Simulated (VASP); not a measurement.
# Co (P6_3/mmc) in VASP: single point with PBE

Aim: the single point of Co with PBE.

Everything below comes from runs of VASP 6.6.1. Logs are shortened: lines on timing, memory, paths and dates and some standing lists are left out, and cuts for length are marked.

## 1. The cell of the first run

Symmetry: P6_3/mmc, No. 194, hexagonal system. The conventional cell has a = 2.488 Å, b = 2.488 Å, c = 4.029 Å, α = 90.00°, β = 90.00°, γ = 120.00°. Co (site symmetry -6m2) has 12 Co at 2.47 to 2.49 Å within 3.3 Å.

## 2. Single point, PBE, collinear spin, ferromagnetic start

INCAR reads:

```
  ALGO = Normal
  EDIFF = 1E-6
  ENCUT = 600
  GGA = PE
  GGA_COMPAT = F
  ISIF = 2
  ISMEAR = 0
  ISPIN = 2
  LASPH = T
  LCHARG = T
  LELF = T
  LMAXMIX = 4
  LORBIT = 11
  LREAL = F
  LVHAR = T
  LWAVE = F
  MAGMOM = 1.74 1.74
  NBANDS = 20
  NELM = 200
  PREC = Accurate
  SIGMA = 0.1
```

KPOINTS reads:

```
k-points
0
Gamma
  9 9 6
```

POSCAR reads:

```
Co
1.0
    2.4878068253      0.0000000000      0.0000000000
   -1.2439034127      2.1545039105      0.0000000000
    0.0000000000      0.0000000000      4.0285585006
Co
2
Direct
    0.3333333333      0.6666666667      0.2500000000
    0.6666666667      0.3333333333      0.7500000000
```

Potentials or basis: VASP PAW PBE potentials, release 64 (Co).

Run with:

```
$ cat potpaw_PBE.64/Co/POTCAR > POTCAR
$ mpirun -np 1 vasp_std > vasp.out
```

OUTCAR:

```text
EDIFF = 1E-6
   ENCUT = 600
   GGA = PE
   ISIF = 2
   ISMEAR = 0
   ISPIN = 2
   LASPH = T
   LORBIT = 11
   LREAL = F
   NELM = 200
   PREC = Accurate

 ion  position               nearest neighbor table
   1  0.333  0.667  0.250-   2 2.47   2 2.47   2 2.47   2 2.47   2 2.47   2 2.47
   2  0.667  0.333  0.750-   1 2.47   1 2.47   1 2.47   1 2.47   1 2.47   1 2.47

  LATTYP: Found a hexagonal cell.
 ALAT       =     2.4878068253
 C/A-ratio  =     1.6193212671

  Lattice vectors:

 A1 = (   2.4878068253,   0.0000000000,   0.0000000000)
 A2 = (  -1.2439034127,   2.1545039105,   0.0000000000)
 A3 = (   0.0000000000,   0.0000000000,   4.0285585006)

Analysis of symmetry for initial positions (statically):
=====================================================================
 Subroutine PRICEL returns:
 Original cell was already a primitive cell.

 Routine SETGRP: Setting up the symmetry group for a
 hexagonal supercell.

 Subroutine GETGRP returns: Found 24 space group operations
 (whereof 12 operations were pure point group operations)
 out of a pool of 24 trial point group operations.

The static configuration has the point symmetry D_3d.
 The point group associated with its full space group is D_6h.

Analysis of symmetry for dynamics (positions and initial velocities):
=====================================================================
 Subroutine PRICEL returns:
 Original cell was already a primitive cell.

 Routine SETGRP: Setting up the symmetry group for a
 hexagonal supercell.

 Subroutine GETGRP returns: Found 24 space group operations
 (whereof 12 operations were pure point group operations)
 out of a pool of 24 trial point group operations.

The dynamic configuration has the point symmetry D_3d.
 The point group associated with its full space group is D_6h.

Analysis of structural, dynamic, and magnetic symmetry:
=====================================================================
 Subroutine PRICEL returns:
 Original cell was already a primitive cell.

 Routine SETGRP: Setting up the symmetry group for a
 hexagonal supercell.

 Subroutine GETGRP returns: Found 24 space group operations
 (whereof 12 operations were pure point group operations)
 out of a pool of 24 trial point group operations.

The overall configuration has the point symmetry D_3d.
 The point group associated with its full space group is D_6h.

 Subroutine INISYM returns: Found 24 space group operations
 (whereof 12 operations are pure point group operations),
 and found     1 'primitive' translations

----------------------------------------------------------------------------------------

                                     Primitive cell

  volume of cell :      21.5930

  direct lattice vectors                    reciprocal lattice vectors
     2.487806825  0.000000000  0.000000000     0.401960470  0.232071985  0.000000000
    -1.243903413  2.154503910  0.000000000     0.000000000  0.464143971  0.000000000
     0.000000000  0.000000000  4.028558501     0.000000000  0.000000000  0.248227747

  length of vectors
     2.487806825  2.487806825  4.028558501     0.464143971  0.464143971  0.248227747

  position of ions in fractional coordinates (direct lattice)
     0.333333333  0.666666667  0.250000000
     0.666666667  0.333333333  0.750000000

  ion indices of the primitive-cell ions
   primitive index   ion index
                 1           1
                 2           2

----------------------------------------------------------------------------------------

 KPOINTS: k-points

Automatic generation of k-mesh.
 Grid dimensions read from file:
 generate k-points for:    9    9    6

 Generating k-lattice:

  Cartesian coordinates                     Fractional coordinates (reciprocal lattice)
     0.044662274  0.025785776  0.000000000     0.111111111  0.000000000  0.000000000
     0.000000000  0.051571552  0.000000000     0.000000000  0.111111111  0.000000000
     0.000000000  0.000000000  0.041371291     0.000000000  0.000000000  0.166666667

  Length of vectors
     0.051571552  0.051571552  0.041371291

  Shift w.r.t. Gamma in fractional coordinates (k-lattice)
     0.000000000  0.000000000  0.000000000

 Subroutine IBZKPT returns following result:
 ===========================================

 Found     48 irreducible k-points:

 Following reciprocal coordinates:
            Coordinates               Weight
  0.000000  0.000000  0.000000      1.000000
  0.111111  0.000000  0.000000      6.000000
  0.222222  0.000000  0.000000      6.000000
  0.333333  0.000000  0.000000      6.000000
  0.444444  0.000000  0.000000      6.000000
  0.111111  0.111111  0.000000      6.000000
[... 16 lines left out ...]
  0.333333  0.222222  0.166667     24.000000
  0.333333  0.333333  0.166667      4.000000
 [... further k-points ...]
   k-points           NKPTS =     48   k-points in BZ     NKDIM =     48   number of bands    NBANDS=     20
   number of dos      NEDOS =    301   number of ions     NIONS =      2
   total plane-waves  NPLWV =  12800
   dimension x,y,z NGX =    20 NGY =   20 NGZ =   32
   dimension x,y,z NGXF=    40 NGYF=   40 NGZF=   64
   ions per type =               2
   NGX,Y,Z   is equivalent  to a cutoff of  13.36, 13.36, 13.21 a.u.
   NGXF,Y,Z  is equivalent  to a cutoff of  26.73, 26.73, 26.41 a.u.
 SYSTEM =  unknown system
   PREC   = accura    normal or accurate (medium, high low for compatibility)
   ISTART =      0    job   : 0-new  1-cont  2-samecut
   ICHARG =      2    charge: 1-file 2-atom 10-const
   ISPIN  =      2    spin polarized calculation?
   LNONCOLLINEAR =      F non collinear calculations
   LSORBIT =      F    spin-orbit coupling
   LASPH  =      T    aspherical Exc in radial PAW
   ENCUT  =  600.0 eV  44.10 Ry    6.64 a.u.   4.97  4.97  8.05*2*pi/ulx,y,z
   NELM   =    200;   NELMIN=  2; NELMDL= -5     # of ELM steps
   EDIFF  = 0.1E-05   stopping-criterion for ELM
   LREAL  =      F    real-space projection
   EDIFFG = 0.1E-04   stopping-criterion for IOM
   NSW    =      0    number of steps for IOM
   IBRION =     -1    ionic relax: 0-MD 1-quasi-New 2-CG
   NFREE  =      0    steps in history (QN), initial steepest desc. (CG)
   ISIF   =      2    stress and relaxation
   ISYM   =      2    0-nonsym 1-usesym 2-fastsym
   POTIM  = 0.5000    time-step for ionic-motion
   TEBEG  =    0.0;   TEEND  =   0.0 temperature during run
   PSTRESS=    0.0 pullay stress
   NELECT =      18.0000    total number of electrons
   NUPDOWN=      -1.0000    fix difference up-down
   EMIN   =  10.00;   EMAX   =-10.00  energy-range for DOS
   EFERMI =   0.00;   METHOD = LEGACY
   ISMEAR =     0;   SIGMA  =   0.10  broadening in eV -4-tet -1-fermi 0-gaus
   EFERMI_NEDOS =   21; number of points for ismear=-14 and -15
   IALGO  =     38    algorithm
   IMIX   =      4    mixing-type and parameters
     AMIX     =   0.40;   BMIX     =  1.00
     AMIX_MAG =   1.60;   BMIX_MAG =  1.00
  volume/ion in A,a.u.               =      10.80        72.86
  Fermi-wavevector in a.u.,A,eV,Ry     =   1.540734  2.911566 32.298362  2.373863
  Thomas-Fermi vector in A             =   2.646780
   LORBIT       =     11    0 simple, 1 ext, 2 COOP (PROOUT), +10 PAW based schemes
   GGA     = PE    functional components
   LHFCALC =     F    Hartree Fock is set to
   AEXX    =    0.0000 exact exchange contribution
   IVDW    =     0    specifies the selected vdW correction
   LEPSILON=     F    determine dielectric tensor
   LRPA    =     F    only Hartree local field effects (RPA)
 spin polarized calculation
 Gauss-broadening in eV      SIGMA  =   0.10
  energy-cutoff  :      600.00
  volume of cell :       21.59
 maximum number of plane-waves:       756
 NGX is ok and might be reduce to    20

 number of electron      17.9999995 magnetization       3.0743853

 Free energy of the ion-electron system (eV)
  ---------------------------------------------------
  ext. energy  EPLUGINS =         0.00000000
  ---------------------------------------------------
  free energy    TOTEN  =       -14.07167510 eV

  energy without entropy =      -14.06186282  energy(sigma->0) =      -14.06676896

 E-fermi :  10.3296     XC(G=0): -13.4311

 val. band max:       10.3183975993   @ k =   0.0000   0.0000   0.1667
 cond. band min:      10.3311502373   @ k =   0.1111   0.1111   0.0000
 fundamental gap:      0.0127526380
 Fermi energy:        10.3296038743

 spin component 1

 k-point     1 :       0.0000    0.0000    0.0000
  band No.  band energies     occupation
      1       1.3984      1.00000
      2       5.2021      1.00000
      3       7.7416      1.00000
      4       7.7746      1.00000
      5       7.7746      1.00000
      6       8.0882      1.00000
[... 12 lines left out ...]
     19      36.3421      0.00000
     20      36.3421      0.00000

 k-point     2 :       0.1111    0.0000    0.0000
  band No.  band energies     occupation
      1       1.8299      1.00000
      2       5.4545      1.00000
      3       7.4448      1.00000
      4       7.9559      1.00000
      5       7.9755      1.00000
      6       8.0658      1.00000
[... 12 lines left out ...]
     19      36.7199      0.00000
     20      39.6879      0.00000
[... 465 lines left out ...]
      3       6.3869      1.00000
      4       6.7712      1.00000
      5       7.4655      1.00000
      6       7.7808      1.00000
[... 12 lines left out ...]
     19      31.2922      0.00000
     20      40.0630      0.00000

 k-point    24 :       0.3333    0.3333    0.1667
  band No.  band energies     occupation
      1       6.1392      1.00000
      2       6.4511      1.00000
      3       6.4511      1.00000
      4       6.7294      1.00000
      5       7.4783      1.00000
      6       7.4783      1.00000
[... 12 lines left out ...]
     19      28.2113      0.00000
     20      42.1705      0.00000

 [... further k-points ...]

 spin component 2

 k-point     1 :       0.0000    0.0000    0.0000
  band No.  band energies     occupation
      1       1.3749      1.00000
      2       6.0960      1.00000
      3       9.3119      1.00000
      4       9.3355      1.00000
      5       9.3355      1.00000
      6       9.7010      1.00000
[... 12 lines left out ...]
     19      36.6045      0.00000
     20      36.6045      0.00000

 k-point     2 :       0.1111    0.0000    0.0000
  band No.  band energies     occupation
      1       1.8085      1.00000
      2       6.3843      1.00000
      3       8.9435      1.00000
      4       9.1720      1.00000
      5       9.5383      1.00000
      6       9.5560      1.00000
[... 12 lines left out ...]
     19      36.6363      0.00000
     20      39.9329      0.00000
[... 465 lines left out ...]
      3       7.4618      1.00000
      4       7.8559      1.00000
      5       8.8978      1.00000
      6       9.1125      1.00000
[... 12 lines left out ...]
     19      31.5278      0.00000
     20      40.2227      0.00000

 k-point    24 :       0.3333    0.3333    0.1667
  band No.  band energies     occupation
      1       7.3805      1.00000
      2       7.5164      1.00000
      3       7.5164      1.00000
      4       7.6763      1.00000
      5       8.8544      1.00000
      6       8.8544      1.00000
[... 12 lines left out ...]
     19      28.5371      0.00000
     20      42.1457      0.00000

 [... further k-points ...]

------------------------ aborting loop because EDIFF is reached ----------------------------------------

  FORCE on cell =-STRESS in cart. coord.  units (eV):
  Direction    XX          YY          ZZ          XY          YZ          ZX
  --------------------------------------------------------------------------------------
  -------------------------------------------------------------------------------------
  Total       -0.0946161     -0.0946161     -0.0625236      0.0000000     -0.0000000      0.0000000
  in kB       -7.0204027     -7.0204027     -4.6391743      0.0000000     -0.0000000      0.0000000
  external PRESSURE =      -6.2266599 kB  Pullay stress =       0.0000000 kB

 VOLUME and BASIS-vectors are now :
 -----------------------------------------------------------------------------
  energy-cutoff  :      600.00
  volume of cell :       21.59
      direct lattice vectors                 reciprocal lattice vectors
     2.487806825  0.000000000  0.000000000     0.401960470  0.232071985  0.000000000
    -1.243903413  2.154503910  0.000000000     0.000000000  0.464143971  0.000000000
     0.000000000  0.000000000  4.028558501     0.000000000  0.000000000  0.248227747

 POSITION                                       TOTAL-FORCE (eV/Angst)
 -----------------------------------------------------------------------------------
     -0.00000      1.43634      1.00714         0.000000     -0.000000      0.000000
      1.24390      0.71817      3.02142        -0.000000      0.000000      0.000000
 -----------------------------------------------------------------------------------
    total drift:                                0.000000      0.000000     -0.000000

  FREE ENERGIE OF THE ION-ELECTRON SYSTEM (eV)
  ---------------------------------------------------
  free  energy   TOTEN  =       -14.0716750989 eV

  energy  without entropy=      -14.0618628249  energy(sigma->0) =      -14.06676896

 total charge

# of ion       s       p       d       tot
------------------------------------------
    1        0.489   0.521   7.274   8.284
    2        0.489   0.521   7.274   8.284
--------------------------------------------------
tot          0.977   1.042  14.549  16.568

 magnetization (x)

# of ion       s       p       d       tot
------------------------------------------
    1       -0.017  -0.057   1.632   1.558
    2       -0.017  -0.057   1.632   1.558
--------------------------------------------------
tot         -0.033  -0.114   3.264   3.117
```

Run time: 34 s. Hardware: 1 thread of Intel Xeon 8481C, shared host; peak memory 0.17 GiB.

Results:

```yaml
Free_energy: -14.0717 eV
Pressure: -0.6 GPa
Net_moment: 3.07 μB per cell
Site_moments: Co +1.56 μB
Valence_electrons_inside_the_program's_atomic_spheres: Co 8.28
```

Stress tensor (GPa, compression positive):
```
-0.70  0.00  0.00
 0.00 -0.70  0.00
 0.00  0.00 -0.46
```

Levels at points of the mesh, in eV from the Fermi level:
Spin up:
```
           k point  band 6  band 7  band 8  band 9  band 10  band 11  band 12  band 13  band 14  band 15
(0.00, 0.00, 0.00)   -2.24   -2.24   -1.89   -1.89    -0.79    -0.79    -0.09     6.40    22.04    24.67
(0.00, 0.00, 0.50)   -2.62   -2.62   -2.62   -1.10    -1.10    -1.10    -1.10    15.06    15.06    22.77
```
Spin down:
```
           k point  band 3  band 4  band 5  band 6  band 7  band 8  band 9  band 10  band 11  band 12
(0.00, 0.00, 0.00)   -1.02   -0.99   -0.99   -0.63   -0.63   -0.19   -0.19    -0.16     1.03     1.03
(0.00, 0.00, 0.50)   -1.57   -1.57   -1.06   -1.06   -1.06   -1.06    0.69     0.69     0.69     0.69
```
